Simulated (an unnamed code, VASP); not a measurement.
Two plane-wave programs on GaP

File INCAR:

```
SYSTEM = GaP
  ALGO = Normal
  EDIFF = 1E-7
  ENCUT = 520
  ISIF = 2
  ISMEAR = 0
  LASPH = .TRUE.
  LCHARG = .FALSE.
  LREAL = .FALSE.
  LWAVE = .FALSE.
  NBANDS = 26
  NELM = 60
  PREC = Accurate
  SIGMA = 0.05
```

The input KPOINTS:

```
k-points
0
G
  9 9 9
  0 0 0
```

POSCAR

```
GaP
1.0
    1.7855937722      1.0309130450      7.1132103904
   -1.7855937722      1.0309130450      7.1132103904
    0.0000000000     -2.0618260900      7.1132103904
Ga P
2 2
Direct
    0.4359784395      0.4359784395      0.4359784395
    0.5640215605      0.5640215605      0.5640215605
    0.0580350955      0.0580350955      0.0580350955
    0.9419649045      0.9419649045      0.9419649045
```

Input for the unnamed code:

```yaml
crystal:
  lattice:
    - [1.7855937722, 1.030913045, 7.1132103904]
    - [-1.7855937722, 1.030913045, 7.1132103904]
    - [0.0, -2.06182609, 7.1132103904]
  atoms:
    - { symbol: Ga, position: [0.4359784395, 0.4359784395, 0.4359784395] }
    - { symbol: Ga, position: [0.5640215605, 0.5640215605, 0.5640215605] }
    - { symbol: P, position: [0.0580350955, 0.0580350955, 0.0580350955] }
    - { symbol: P, position: [0.9419649045, 0.9419649045, 0.9419649045] }
basis:
  ecutwfc: 420
kpoints:
  mp_grid: { grid: [9, 9, 9] }
hamiltonian:
  xc: lda
  pseudopotentials: { kind: paw, paw: { folder: soft_1 } }
scf:
  occupations: { method: gaussian, width: 0.05 }
output:
  forces: true
  stress: true
  eigenvalues: true
```

Alike in both runs: task single point; functional LDA; k mesh 9 × 9 × 9; occupations gaussian, width 0.05 eV; no spin polarisation.

```csv
,VASP,unnamed code
version,VASP 6.6.1,unnamed code
potentials or method,"VASP PAW LDA potentials, release 64 (Ga_d, P)","scalar-relativistic, plane waves, PAW"
plane-wave cutoff (eV),520,420
valence electrons in the cell,36,36
```

|  | VASP | unnamed code | unnamed code less VASP |
| --- | --- | --- | --- |
| gap on the k mesh at the Fermi level (eV) | none | none | - |
| pressure (GPa) | 3.0 | 2.9 | -0.08 |
| traceless stress, the component that is largest in VASP (GPa) | -18.63 | -18.57 | +0.067 |
| rms of the force components (eV/Å) | 0.531 | 0.523 | -0.0075 |

The unnamed code warns that its potentials were made for another functional, while VASP's fit it. LDA's correlation is that of Perdew and Zunger in VASP and of Perdew and Wang (1992) in the unnamed code. Atom by atom the forces differ by 0.008 eV/Å (rms over components). A gap of «none» marks a metal or a gap that the smearing closes.

How long it took:

|  | unnamed code | VASP |
| --- | --- | --- |
| wall time | 8.7 s | not given |
| run on | 1 thread | 1 core |
| processor | Intel Xeon Platinum 8259CL (Skylake/Cascade Lake) | Intel Xeon 6975P-C (Granite Rapids) |
| launch command | `dft run input.yaml --threads 1 --pin off --max-ram 2048MiB --backend cpu --events-out ev --progress --plain --runs-dir out` | `mpirun -np 1 vasp_std > vasp.out` |

Each time is that of a single run on a shared host, so it is rough. A run may also have computed things that aren't shown. The unnamed code was a development build.
